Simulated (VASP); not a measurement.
Runs of VASP 6.6.1 on Rh. The structure is that of space group Fm-3m (No. 225), or close to it. The cells are those of the table. 

```tsv
cell	gap on the mesh (eV)	pressure (GPa)
a = 2.684 Å, angles 60.0°, 1 atom	none	-3.6
a = 2.711 Å, angles 60.0°, 1 atom	none	(a)
a = 2.629 Å, angles 60.0°, 1 atom	none	16.5
a = 2.657 Å, angles 60.0°, 1 atom	none	5.5
```

Alike in all rows: task single point; level PBEsol; potentials or basis VASP PAW PBE potentials, release 64 (Rh_pv); no spin polarisation; k mesh 15 × 15 × 15; cutoff (eV) 500; smearing gaussian 0.1 eV.

Problem. Estimate the missing entries.

Solution. (a) -11.2.

Caveats: the PAW data sets were made with another functional, which shifts forces and pressure a little; the cell stands under tension (at least some runs); the cell stands under pressure (at least some runs).

A k mesh can miss the band edges, and the runs leave out spin-orbit coupling on Rh.

A gap of «none» marks levels without a gap at the run's occupations.

Run times: 4 timed runs behind this (PBEsol single point) took 14 to 17 s of wall time each, on one MPI rank of Intel Xeon 8481C. Launch command: `mpirun -np 1 vasp_std > vasp.out`. The hosts were shared, so the times are rough.
